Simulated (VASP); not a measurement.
# W (Im-3m) in VASP: elastic constants with PBE

Aim: the elastic constants of W with PBE.

All numbers are computed with VASP 6.6.1; they aren't measurements. Logs are shortened: lines on timing, memory, paths and dates and some standing lists are left out, and cuts for length are marked.

### 1 The cell of the first run

The structure is cubic, space group Im-3m (No. 229). The conventional cell has a = 3.160 Å, b = 3.160 Å, c = 3.160 Å, α = 90.00°, β = 90.00°, γ = 90.00°. Within 3.6 Å of W (site symmetry m-3m) lie 14 W at 2.74 to 3.16 Å.

### 2 Elastic constants, PBE

INCAR

```
SYSTEM = W
ALGO = Normal
EDIFF = 1E-8
ENCUT = 600
GGA = PE
IBRION = 6
ISIF = 3
ISMEAR = -1
LASPH = .TRUE.
LCHARG = .TRUE.
LREAL = .FALSE.
LWAVE = .FALSE.
NELM = 100
NFREE = 2
NSW = 1
POTIM = 0.015
PREC = Accurate
SIGMA = 0.15
```

KPOINTS

```
k-points
0
G
  20 20 20
  0 0 0
```

POSCAR

```
W
1.0
   -1.5802315482      1.5802315482      1.5802315482
    1.5802315482     -1.5802315482      1.5802315482
    1.5802315482      1.5802315482     -1.5802315482
W
1
Direct
    0.0000000000      0.0000000000      0.0000000000
```

Potentials or basis: VASP PAW PBE potentials, release 64 (W_sv).

The run is started by

```bash
$ cat potpaw_PBE.64/W_sv/POTCAR > POTCAR
$ mpirun -np 1 vasp_std > vasp.out
```

OUTCAR:

```text
SYSTEM = W
   EDIFF = 1E-8
   ENCUT = 600
   GGA = PE
   IBRION = 6
   ISIF = 3
   ISMEAR = -1
   LASPH = .TRUE.
   LREAL = .FALSE.
   NELM = 100
   NFREE = 2
   NSW = 1
   POTIM = 0.015
   PREC = Accurate

 ion  position               nearest neighbor table
   1  0.000  0.000  0.000-

  LATTYP: Found a body centered cubic cell.
 ALAT       =     3.1604630964

  Lattice vectors:

 A1 = (  -1.5802315482,   1.5802315482,   1.5802315482)
 A2 = (   1.5802315482,  -1.5802315482,   1.5802315482)
 A3 = (   1.5802315482,   1.5802315482,  -1.5802315482)

Analysis of symmetry for initial positions (statically):
=====================================================================
 Subroutine PRICEL returns:
 Original cell was already a primitive cell.

 Routine SETGRP: Setting up the symmetry group for a
 body centered cubic supercell.

 Subroutine GETGRP returns: Found 48 space group operations
 (whereof 48 operations were pure point group operations)
 out of a pool of 48 trial point group operations.

The static configuration has the point symmetry O_h .

Analysis of symmetry for dynamics (positions and initial velocities):
=====================================================================
 Subroutine PRICEL returns:
 Original cell was already a primitive cell.

 Routine SETGRP: Setting up the symmetry group for a
 body centered cubic supercell.

 Subroutine GETGRP returns: Found 48 space group operations
 (whereof 48 operations were pure point group operations)
 out of a pool of 48 trial point group operations.

The dynamic configuration has the point symmetry O_h .

 Subroutine INISYM returns: Found 48 space group operations
 (whereof 48 operations are pure point group operations),
 and found     1 'primitive' translations

----------------------------------------------------------------------------------------

                                     Primitive cell

  volume of cell :      15.7842

  direct lattice vectors                    reciprocal lattice vectors
    -1.580231548  1.580231548  1.580231548     0.000000000  0.316409327  0.316409327
     1.580231548 -1.580231548  1.580231548     0.316409327  0.000000000  0.316409327
     1.580231548  1.580231548 -1.580231548     0.316409327  0.316409327  0.000000000

  length of vectors
     2.737041329  2.737041329  2.737041329     0.447470361  0.447470361  0.447470361

  position of ions in fractional coordinates (direct lattice)
     0.000000000  0.000000000  0.000000000

  ion indices of the primitive-cell ions
   primitive index   ion index
                 1           1

----------------------------------------------------------------------------------------

 KPOINTS: k-points

Automatic generation of k-mesh.
 Grid dimensions read from file:
 generate k-points for:   20   20   20

 Generating k-lattice:

  Cartesian coordinates                     Fractional coordinates (reciprocal lattice)
     0.000000000  0.015820466  0.015820466     0.050000000  0.000000000  0.000000000
     0.015820466  0.000000000  0.015820466     0.000000000  0.050000000  0.000000000
     0.015820466  0.015820466  0.000000000     0.000000000  0.000000000  0.050000000

  Length of vectors
     0.022373518  0.022373518  0.022373518

[... 97 lines left out ...]
  ---------------------------------------------------
  ext. energy  EPLUGINS =         0.00000000
  ---------------------------------------------------
  free energy    TOTEN  =       -12.96466427 eV

  energy without entropy =      -12.93178239  energy(sigma->0) =      -12.94822333

------------------------ aborting loop because EDIFF is reached ----------------------------------------

  FORCE on cell =-STRESS in cart. coord.  units (eV):
  Direction    XX          YY          ZZ          XY          YZ          ZX
  --------------------------------------------------------------------------------------
  -------------------------------------------------------------------------------------
  Total        0.7532184      0.7532184      0.7532184      0.0000000      0.0000000     -0.0000000
  in kB       76.4556065     76.4556065     76.4556065      0.0000000      0.0000000     -0.0000000
  external PRESSURE =      76.4556065 kB  Pullay stress =       0.0000000 kB
[... 86 lines left out ...]
  FREE ENERGIE OF THE ION-ELECTRON SYSTEM (eV)
  ---------------------------------------------------
  free  energy   TOTEN  =       -12.9469425384 eV

  energy  without entropy=      -12.9140166485  energy(sigma->0) =      -12.93047959

[... ionic steps 4 to 12 ...]

--------------------------------------- Ionic step       13  -------------------------------------------

 number of electron      14.0000001 magnetization

------------------------ aborting loop because EDIFF is reached ----------------------------------------
[... 65 lines left out ...]
--------------------------------------- Ionic step       15  -------------------------------------------

 number of electron      14.0000001 magnetization

 Free energy of the ion-electron system (eV)
  ---------------------------------------------------
  ext. energy  EPLUGINS =         0.00000000
  ---------------------------------------------------
  free energy    TOTEN  =       -12.96466390 eV

  energy without entropy =      -12.93178201  energy(sigma->0) =      -12.94822296

 E-fermi :  11.5033     XC(G=0): -13.6647

 val. band max:       11.4948840478   @ k =  -0.2000   0.2500   0.1000
 cond. band min:      11.5111660180   @ k =  -0.1500   0.2000   0.1000
 fundamental gap:      0.0162819702
 Fermi energy:        11.5033347257

 k-point     1 :       0.0000    0.0000    0.0000
  band No.  band energies     occupation
      1     -62.6702      2.00000
      2     -26.2260      2.00000
      3     -26.2260      2.00000
      4     -26.2260      2.00000
      5       1.8446      2.00000
      6      10.2699      1.99946
      7      10.2699      1.99946
      8      10.2699      1.99946
      9      13.7783      0.00000
     10      13.7783      0.00000
     11      26.0322      0.00000
[... 309 lines left out ...]
 k-point    24 :       0.2500    0.1000    0.0000
  band No.  band energies     occupation
      1     -62.5754      2.00000
      2     -27.1173      2.00000
      3     -26.5215      2.00000
      4     -26.2768      2.00000
      5       5.1686      2.00000
      6       8.6268      2.00000
      7       9.3644      2.00000
      8      13.0304      0.00008
      9      14.3957      0.00000
     10      14.7041      0.00000
     11      25.5221      0.00000

 [... further k-points ...]

------------------------ aborting loop because EDIFF is reached ----------------------------------------

  FORCE on cell =-STRESS in cart. coord.  units (eV):
  Direction    XX          YY          ZZ          XY          YZ          ZX
  --------------------------------------------------------------------------------------
  -------------------------------------------------------------------------------------
  Total        0.7531860      0.7531860      0.7531860      0.0000000      0.0000000      0.0000000
  in kB       76.4523136     76.4523136     76.4523136      0.0000000      0.0000000      0.0000000
  external PRESSURE =      76.4523136 kB  Pullay stress =       0.0000000 kB
[... 16 lines left out ...]
  FREE ENERGIE OF THE ION-ELECTRON SYSTEM (eV)
  ---------------------------------------------------
  free  energy   TOTEN  =       -12.9646639005 eV

  energy  without entropy=      -12.9317820108  energy(sigma->0) =      -12.94822296

 INTERNAL STRAIN TENSORS FROM STRAINED CELLS
 ============================================

 INTERNAL STRAIN TENSOR FOR ION    1 for displacements in x,y,z  (eV/Angst):
          X           Y           Z          XY          YZ          ZX
  --------------------------------------------------------------------------------
  x     0.00000     0.00000     0.00000     0.00000    -0.00000     0.00000
  y     0.00000     0.00000     0.00000     0.00000     0.00000    -0.00000
  z    -0.00000    -0.00000    -0.00000    -0.00000    -0.00000     0.00000

 INTERNAL STRAIN TENSORS FROM DISPLACED ATOMS
 ============================================

 INTERNAL STRAIN TENSOR FOR ION    1 for displacements in x,y,z  (eV/Angst):
          X           Y           Z          XY          YZ          ZX
  --------------------------------------------------------------------------------
  x     0.00000     0.00000     0.00000     0.00000     0.00000     0.00000
  y     0.00000     0.00000     0.00000     0.00000     0.00000     0.00000
  z     0.00000     0.00000     0.00000     0.00000     0.00000     0.00000

 Eigenvectors and eigenvalues of the dynamical matrix
 ----------------------------------------------------

   1 f  =    0.000000 THz     0.000000 2PiTHz    0.000000 cm-1     0.000000 meV
             X         Y         Z           dx          dy          dz
      0.000000  0.000000  0.000000     1.000000    0.000000    0.000000

   2 f  =    0.000000 THz     0.000000 2PiTHz    0.000000 cm-1     0.000000 meV
             X         Y         Z           dx          dy          dz
      0.000000  0.000000  0.000000     0.000000    1.000000    0.000000

   3 f  =    0.000000 THz     0.000000 2PiTHz    0.000000 cm-1     0.000000 meV
             X         Y         Z           dx          dy          dz
      0.000000  0.000000  0.000000     0.000000    0.000000    1.000000

--------------------------------------------------------------------------------------------------------

 ELASTIC MODULI CONTR FROM IONIC RELAXATION (kBar)
 Direction    XX          YY          ZZ          XY          YZ          ZX
 --------------------------------------------------------------------------------
 XX           0.0000      0.0000      0.0000      0.0000      0.0000      0.0000
 YY           0.0000      0.0000      0.0000      0.0000      0.0000      0.0000
 ZZ           0.0000      0.0000      0.0000      0.0000      0.0000      0.0000
 XY           0.0000      0.0000      0.0000      0.0000      0.0000      0.0000
 YZ           0.0000      0.0000      0.0000      0.0000      0.0000      0.0000
 ZX           0.0000      0.0000      0.0000      0.0000      0.0000      0.0000
 --------------------------------------------------------------------------------

 TOTAL ELASTIC MODULI (kBar)
 Direction    XX          YY          ZZ          XY          YZ          ZX
 --------------------------------------------------------------------------------
 XX        5538.2340   2166.6792   2166.6792      0.0000      0.0000     -0.0000
 YY        2166.6792   5538.2340   2166.6792      0.0000      0.0000      0.0000
 ZZ        2166.6792   2166.6792   5538.2340      0.0000      0.0000     -0.0000
 XY           0.0000      0.0000      0.0000   1577.4799      0.0000     -0.0000
 YZ           0.0000      0.0000      0.0000      0.0000   1577.4799      0.0000
 ZX          -0.0000      0.0000     -0.0000     -0.0000      0.0000   1577.4799
 --------------------------------------------------------------------------------
```

It took 32 min on 1 thread of AMD EPYC 7R13 (Zen 3), shared host; peak memory 0.79 GiB.

What came out:

| Quantity | Value |
| --- | --- |
| Elastic constants C11, C12, C44 | 561, 224, 158 GPa |
| Voigt bulk modulus | 337 GPa |

Elastic tensor in Voigt notation (GPa, in the Cartesian axes of the cell as first typed):
```
561 224 224   0   0   0
224 561 224   0   0   0
224 224 561   0   0   0
  0   0   0 158   0   0
  0   0   0   0 158   0
  0   0   0   0   0 158
```

Clamped-ion elastic tensor (GPa):
```
561 224 224   0   0   0
224 561 224   0   0   0
224 224 561   0   0   0
  0   0   0 158   0   0
  0   0   0   0 158   0
  0   0   0   0   0 158
```

Pressure term: the cell is under a pressure of 7.6 GPa, the mean of the first three numbers on the first "in kB" line of OUTCAR. VASP's IBRION = 6 tables leave the pressure out of the nine constants of the upper-left block (C11, C12, …, C33). This is a convention, and it matters only for a stressed cell: the moduli and the test of stability need the slopes of stress against strain, which include it. So 7.6 GPa was added to those nine, and the others, such as C44, are unchanged. That makes C11 561 GPa in place of 554, and the Voigt bulk modulus 337 GPa in place of 329. The table in the OUTCAR excerpt is as VASP printed it.

Caveat: the cell is under stress, which shifts elastic constants; spin-orbit coupling is left out, which moves the levels of the heavy elements.
